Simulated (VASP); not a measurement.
# MgBeS3 (P1) in VASP: single point with PBE

Aim: the single point of MgBeS3 with PBE.

Program: VASP 6.6.1. These are calculated values, not measurements. Logs are shortened: lines on timing, memory, paths and dates and some standing lists are left out, and cuts for length are marked.

## (1) The cell of the first run

The typed cell holds 5 atoms: a = 4.917 Å, b = 4.731 Å, c = 4.997 Å, α = 105.81°, β = 96.48°, γ = 93.62°.

The cell was generated, and may not be a known phase.

## (2) Single point, PBE

Contents of INCAR:

```
SYSTEM = MgBeS3
ALGO = Normal
EDIFF = 1E-6
ENCUT = 600
GGA = PE
GGA_COMPAT = .FALSE.
ISIF = 2
ISMEAR = 0
LASPH = .TRUE.
LCHARG = .FALSE.
LREAL = .FALSE.
LWAVE = .FALSE.
NBANDS = 19
NELM = 120
PREC = Accurate
SIGMA = 0.2
```

Contents of KPOINTS:

```
k-points
0
G
  4 4 4
  0 0 0
```

Contents of POSCAR:

```
MgBeS3
1.0
    4.9057608845     -0.1719880940     -0.2882916365
   -0.1746157010      4.6808247302     -0.6631619137
   -0.2994088904     -0.6869161017      4.9405555987
Mg Be S
1 1 3
Direct
    0.4954378275      0.5543478610      0.5155727983
    0.0219113507     -0.2030719526      0.0096693512
    0.0023452576      0.5071315743      0.6419511096
    0.3583692671     -0.0080491011      0.2936279305
    0.6219362570      0.7096425984      0.0491768005
```

Potentials or basis: VASP PAW PBE potentials, release 64 (Mg, Be, S).

Run with:

```
> cat potpaw_PBE.64/Mg/POTCAR potpaw_PBE.64/Be/POTCAR potpaw_PBE.64/S/POTCAR > POTCAR
> mpirun -np 1 vasp_std > vasp.out
```

OUTCAR:

```text
SYSTEM = MgBeS3
   EDIFF = 1E-6
   ENCUT = 600
   GGA = PE
   ISIF = 2
   ISMEAR = 0
   LASPH = .TRUE.
   LREAL = .FALSE.
   NELM = 120
   PREC = Accurate

 ion  position               nearest neighbor table
   1  0.495  0.554  0.516-   3 2.54   5 2.56   3 2.58   4 2.60   4 2.69   5 2.75
   2  0.022  0.797  0.010-   3 1.96   5 2.03   4 2.04
   3  0.002  0.507  0.642-   2 1.96   1 2.54   1 2.58
   4  0.358  0.992  0.294-   2 2.04   5 2.15   1 2.60   1 2.69
   5  0.622  0.710  0.049-   2 2.03   4 2.15   1 2.56   1 2.75

  LATTYP: Found a triclinic cell.
 ALAT       =     9.8236952274
 B/A-ratio  =     1.1834549563
 C/A-ratio  =     1.0254602678
 COS(alpha) =     0.0014532082
 COS(beta)  =     0.5606621298
 COS(gamma) =     0.8232601931

  Lattice vectors:

 A1 = (   0.7734334818,  -3.3069925268,  -9.2179492837)
 A2 = (   5.5045786653,   1.2018441094, -10.1694028339)
 A3 = (  -4.2571205921,  -8.5027452647,  -3.3259401348)

Analysis of symmetry for initial positions (statically):
=====================================================================
 Subroutine PRICEL returns:
 Original cell was already a primitive cell.

 Routine SETGRP: Setting up the symmetry group for a
 triclinic supercell.

 Subroutine GETGRP returns: Found  1 space group operations
 (whereof  1 operations were pure point group operations)
 out of a pool of  2 trial point group operations.

The static configuration has the point symmetry C_1 .

Analysis of symmetry for dynamics (positions and initial velocities):
=====================================================================
 Subroutine PRICEL returns:
 Original cell was already a primitive cell.

 Routine SETGRP: Setting up the symmetry group for a
 triclinic supercell.

 Subroutine GETGRP returns: Found  1 space group operations
 (whereof  1 operations were pure point group operations)
 out of a pool of  2 trial point group operations.

The dynamic configuration has the point symmetry C_1 .

 Subroutine INISYM returns: Found  1 space group operations
 (whereof  1 operations are pure point group operations),
 and found     1 'primitive' translations

----------------------------------------------------------------------------------------

                                     Primitive cell

  volume of cell :     110.5941

  direct lattice vectors                    reciprocal lattice vectors
     4.905760885 -0.171988094 -0.288291637     0.204986830  0.009595945  0.013756851
    -0.174615701  4.680824730 -0.663161914     0.009473821  0.218373881  0.030936011
    -0.299408890 -0.686916102  4.940555599     0.013233059  0.029871877  0.207361611

  length of vectors
     4.917233148  4.730792166  4.997058038     0.205671908  0.220757654  0.209919701

  position of ions in fractional coordinates (direct lattice)
     0.495437827  0.554347861  0.515572798
     0.021911351  0.796928047  0.009669351
     0.002345258  0.507131574  0.641951110
     0.358369267  0.991950899  0.293627931
     0.621936257  0.709642598  0.049176800

  ion indices of the primitive-cell ions
   primitive index   ion index
                 1           1
                 2           2
                 3           3
                 4           4
                 5           5

----------------------------------------------------------------------------------------

 KPOINTS: k-points

Automatic generation of k-mesh.
 Grid dimensions read from file:
 generate k-points for:    4    4    4

 Generating k-lattice:

  Cartesian coordinates                     Fractional coordinates (reciprocal lattice)
     0.051246708  0.002398986  0.003439213     0.250000000  0.000000000  0.000000000
     0.002368455  0.054593470  0.007734003    -0.000000000  0.250000000  0.000000000
     0.003308265  0.007467969  0.051840403     0.000000000  0.000000000  0.250000000

  Length of vectors
     0.051417977  0.055189414  0.052479925

  Shift w.r.t. Gamma in fractional coordinates (k-lattice)
     0.000000000  0.000000000  0.000000000

 Subroutine IBZKPT returns following result:
 ===========================================

 Found     36 irreducible k-points:

 Following reciprocal coordinates:
            Coordinates               Weight
  0.000000  0.000000  0.000000      1.000000
  0.250000  0.000000  0.000000      2.000000
  0.500000  0.000000  0.000000      1.000000
 -0.000000  0.250000  0.000000      2.000000
  0.250000  0.250000  0.000000      2.000000
  0.500000  0.250000  0.000000      2.000000
[... 16 lines left out ...]
  0.000000 -0.250000  0.250000      2.000000
  0.250000 -0.250000  0.250000      2.000000
 [... further k-points ...]
   k-points           NKPTS =     36   k-points in BZ     NKDIM =     36   number of bands    NBANDS=     19
   number of dos      NEDOS =    301   number of ions     NIONS =      5
   total plane-waves  NPLWV =  64000
   dimension x,y,z NGX =    40 NGY =   40 NGZ =   40
   dimension x,y,z NGXF=    80 NGYF=   80 NGZF=   80
   ions per type =               1   1   3
   NGX,Y,Z   is equivalent  to a cutoff of  13.52, 14.06, 13.31 a.u.
   NGXF,Y,Z  is equivalent  to a cutoff of  27.05, 28.11, 26.62 a.u.
 SYSTEM =  MgBeS3
   PREC   = accura    normal or accurate (medium, high low for compatibility)
   ISTART =      0    job   : 0-new  1-cont  2-samecut
   ICHARG =      2    charge: 1-file 2-atom 10-const
   ISPIN  =      1    spin polarized calculation?
   LNONCOLLINEAR =      F non collinear calculations
   LSORBIT =      F    spin-orbit coupling
   LASPH  =      T    aspherical Exc in radial PAW
   ENCUT  =  600.0 eV  44.10 Ry    6.64 a.u.   9.82  9.45  9.98*2*pi/ulx,y,z
   NELM   =    120;   NELMIN=  2; NELMDL= -5     # of ELM steps
   EDIFF  = 0.1E-05   stopping-criterion for ELM
   LREAL  =      F    real-space projection
   EDIFFG = 0.1E-04   stopping-criterion for IOM
   NSW    =      0    number of steps for IOM
   IBRION =     -1    ionic relax: 0-MD 1-quasi-New 2-CG
   NFREE  =      0    steps in history (QN), initial steepest desc. (CG)
   ISIF   =      2    stress and relaxation
   ISYM   =      2    0-nonsym 1-usesym 2-fastsym
   POTIM  = 0.5000    time-step for ionic-motion
   TEBEG  =    0.0;   TEEND  =   0.0 temperature during run
   PSTRESS=    0.0 pullay stress
   NELECT =      22.0000    total number of electrons
   NUPDOWN=      -1.0000    fix difference up-down
   EMIN   =  10.00;   EMAX   =-10.00  energy-range for DOS
   EFERMI =   0.00;   METHOD = LEGACY
   ISMEAR =     0;   SIGMA  =   0.20  broadening in eV -4-tet -1-fermi 0-gaus
   EFERMI_NEDOS =   21; number of points for ismear=-14 and -15
   IALGO  =     38    algorithm
   IMIX   =      4    mixing-type and parameters
     AMIX     =   0.40;   BMIX     =  1.00
     AMIX_MAG =   1.60;   BMIX_MAG =  1.00
  volume/ion in A,a.u.               =      22.12       149.27
  Fermi-wavevector in a.u.,A,eV,Ry     =   0.955664  1.805942 12.426105  0.913293
  Thomas-Fermi vector in A             =   2.084522
   LORBIT       =      0    0 simple, 1 ext, 2 COOP (PROOUT), +10 PAW based schemes
   GGA     = PE    functional components
   LHFCALC =     F    Hartree Fock is set to
   AEXX    =    0.0000 exact exchange contribution
   IVDW    =     0    specifies the selected vdW correction
   LEPSILON=     F    determine dielectric tensor
   LRPA    =     F    only Hartree local field effects (RPA)
 non-spin polarized calculation
 Gauss-broadening in eV      SIGMA  =   0.20
  energy-cutoff  :      600.00
  volume of cell :      110.59
 maximum number of plane-waves:      3712
   NGX = 19   NGY = 19   NGZ = 19

 number of electron      22.0000001 magnetization

 Free energy of the ion-electron system (eV)
  ---------------------------------------------------
  ext. energy  EPLUGINS =         0.00000000
  ---------------------------------------------------
  free energy    TOTEN  =       -21.07038265 eV

  energy without entropy =      -21.07038265  energy(sigma->0) =      -21.07038265

 E-fermi :   2.9234     XC(G=0):  -8.2208

 val. band max:        2.0356728411   @ k =   0.5000   0.5000   0.5000
 cond. band min:       4.0381004661   @ k =  -0.0000   0.2500   0.2500
 fundamental gap:      2.0024276250
 Fermi energy:         2.9234355953

 k-point     1 :       0.0000    0.0000    0.0000
  band No.  band energies     occupation
      1     -12.6022      2.00000
      2      -9.4251      2.00000
      3      -8.7409      2.00000
      4      -3.1154      2.00000
      5      -2.2600      2.00000
      6      -1.3589      2.00000
[... 11 lines left out ...]
     18       9.9822      0.00000
     19      10.1578      0.00000

 k-point     2 :       0.2500    0.0000    0.0000
  band No.  band energies     occupation
      1     -12.5269      2.00000
      2      -9.6416      2.00000
      3      -8.6429      2.00000
      4      -3.3103      2.00000
      5      -2.4150      2.00000
      6      -1.3404      2.00000
[... 11 lines left out ...]
     18       8.9106      0.00000
     19       9.5580      0.00000

 k-point     3 :       0.5000    0.0000    0.0000
  band No.  band energies     occupation
      1     -12.4438      2.00000
      2      -9.8429      2.00000
      3      -8.5621      2.00000
      4      -3.5076      2.00000
      5      -2.4536      2.00000
      6      -1.2357      2.00000
[... 11 lines left out ...]
     18       8.6833      0.00000
     19      10.0189      0.00000

 k-point     4 :      -0.0000    0.2500    0.0000
  band No.  band energies     occupation
      1     -12.5352      2.00000
      2      -9.6352      2.00000
      3      -8.5666      2.00000
      4      -3.4068      2.00000
      5      -2.1737      2.00000
      6      -1.7208      2.00000
[... 11 lines left out ...]
     18       9.1556      0.00000
     19       9.9987      0.00000

 k-point     5 :       0.2500    0.2500    0.0000
  band No.  band energies     occupation
      1     -12.4721      2.00000
      2      -9.5596      2.00000
      3      -8.8500      2.00000
      4      -3.0322      2.00000
      5      -2.2975      2.00000
      6      -1.7365      2.00000
[... 11 lines left out ...]
     18       9.0704      0.00000
     19       9.4762      0.00000

 k-point     6 :       0.5000    0.2500    0.0000
  band No.  band energies     occupation
      1     -12.3967      2.00000
      2      -9.7700      2.00000
      3      -8.7235      2.00000
      4      -3.2617      2.00000
      5      -2.7851      2.00000
      6      -1.5354      2.00000
[... 11 lines left out ...]
     18       9.1860      0.00000
     19       9.8620      0.00000

 k-point     7 :      -0.2500    0.2500    0.0000
  band No.  band energies     occupation
      1     -12.4655      2.00000
      2      -9.7843      2.00000
      3      -8.5026      2.00000
      4      -3.5433      2.00000
      5      -2.7069      2.00000
      6      -1.6037      2.00000
[... 11 lines left out ...]
     18       9.2894      0.00000
     19      10.1027      0.00000

 k-point     8 :      -0.0000    0.5000    0.0000
  band No.  band energies     occupation
      1     -12.4630      2.00000
      2      -9.8068      2.00000
      3      -8.4351      2.00000
      4      -3.6397      2.00000
      5      -2.0793      2.00000
      6      -1.9626      2.00000
[... 256 lines left out ...]
 k-point    20 :       0.2500    0.5000    0.2500
  band No.  band energies     occupation
      1     -12.3963      2.00000
      2      -9.7032      2.00000
      3      -8.6577      2.00000
      4      -3.7352      2.00000
      5      -2.6987      2.00000
      6      -2.0142      2.00000
[... 11 lines left out ...]
     18       9.8572      0.00000
     19      10.0856      0.00000

 k-point    21 :       0.5000    0.5000    0.2500
  band No.  band energies     occupation
      1     -12.3382      2.00000
      2      -9.6454      2.00000
      3      -8.8738      2.00000
      4      -3.4978      2.00000
      5      -2.8601      2.00000
      6      -1.9492      2.00000
[... 11 lines left out ...]
     18       9.6460      0.00000
     19      10.2225      0.00000

 k-point    22 :      -0.2500    0.5000    0.2500
  band No.  band energies     occupation
      1     -12.4003      2.00000
      2      -9.5990      2.00000
      3      -8.8290      2.00000
      4      -3.1499      2.00000
      5      -2.4676      2.00000
      6      -2.1891      2.00000
[... 11 lines left out ...]
     18       9.4925      0.00000
     19       9.9174      0.00000

 k-point    23 :       0.0000   -0.2500    0.2500
  band No.  band energies     occupation
      1     -12.5256      2.00000
      2      -9.4615      2.00000
      3      -8.7661      2.00000
      4      -3.2104      2.00000
      5      -2.3384      2.00000
      6      -1.9636      2.00000
[... 11 lines left out ...]
     18       9.9576      0.00000
     19      10.1052      0.00000

 k-point    24 :       0.2500   -0.2500    0.2500
  band No.  band energies     occupation
      1     -12.4590      2.00000
      2      -9.5610      2.00000
      3      -8.7891      2.00000
      4      -3.4544      2.00000
      5      -2.4121      2.00000
      6      -1.9077      2.00000
[... 11 lines left out ...]
     18       9.0522      0.00000
     19      10.0980      0.00000

 [... further k-points ...]

------------------------ aborting loop because EDIFF is reached ----------------------------------------

  FORCE on cell =-STRESS in cart. coord.  units (eV):
  Direction    XX          YY          ZZ          XY          YZ          ZX
  --------------------------------------------------------------------------------------
  -------------------------------------------------------------------------------------
  Total       -0.0857664     -0.1189694      0.1027467      0.1054276      0.0120538     -0.0400801
  in kB       -1.2424982     -1.7235094      1.4884915      1.5273296      0.1746239     -0.5806402
  external PRESSURE =      -0.4925054 kB  Pullay stress =       0.0000000 kB

 VOLUME and BASIS-vectors are now :
 -----------------------------------------------------------------------------
  energy-cutoff  :      600.00
  volume of cell :      110.59
      direct lattice vectors                 reciprocal lattice vectors
     4.905760885 -0.171988094 -0.288291637     0.204986830  0.009595945  0.013756851
    -0.174615701  4.680824730 -0.663161914     0.009473821  0.218373881  0.030936011
    -0.299408890 -0.686916102  4.940555599     0.013233059  0.029871877  0.207361611

 POSITION                                       TOTAL-FORCE (eV/Angst)
 -----------------------------------------------------------------------------------
      2.17933      2.15544      2.03676        -0.013287      0.039222      0.004886
     -0.03456      3.71987     -0.48704        -0.040153      0.040104      0.044036
     -0.26925      1.93242      2.83461         0.032194     -0.031731     -0.082587
      1.49695      4.37982      0.68955         0.045995     -0.098248     -0.035873
      2.91243      3.18097     -0.40695        -0.024749      0.050653      0.069539
 -----------------------------------------------------------------------------------
    total drift:                               -0.000339      0.000089      0.000105

  FREE ENERGIE OF THE ION-ELECTRON SYSTEM (eV)
  ---------------------------------------------------
  free  energy   TOTEN  =       -21.0703826515 eV

  energy  without entropy=      -21.0703826515  energy(sigma->0) =      -21.07038265
```

Run time: 74 s. Hardware: 1 thread of Intel Xeon 8481C, shared host; peak memory 0.29 GiB.

Results:

| Property | Result |
| --- | --- |
| Free energy | -21.0704 eV |
| Pressure | 0.0 GPa |
| Largest force | 0.114 eV/Å |
| Band gap on the k mesh | 2.00 eV (least direct gap 2.36 eV) |

Forces in eV/Å, atoms in the order of the input:
```
Mg  -0.013  0.039  0.005
Be  -0.040  0.040  0.044
S    0.032 -0.032 -0.083
S    0.046 -0.098 -0.036
S   -0.025  0.051  0.070
```

A k mesh can miss the band edges.
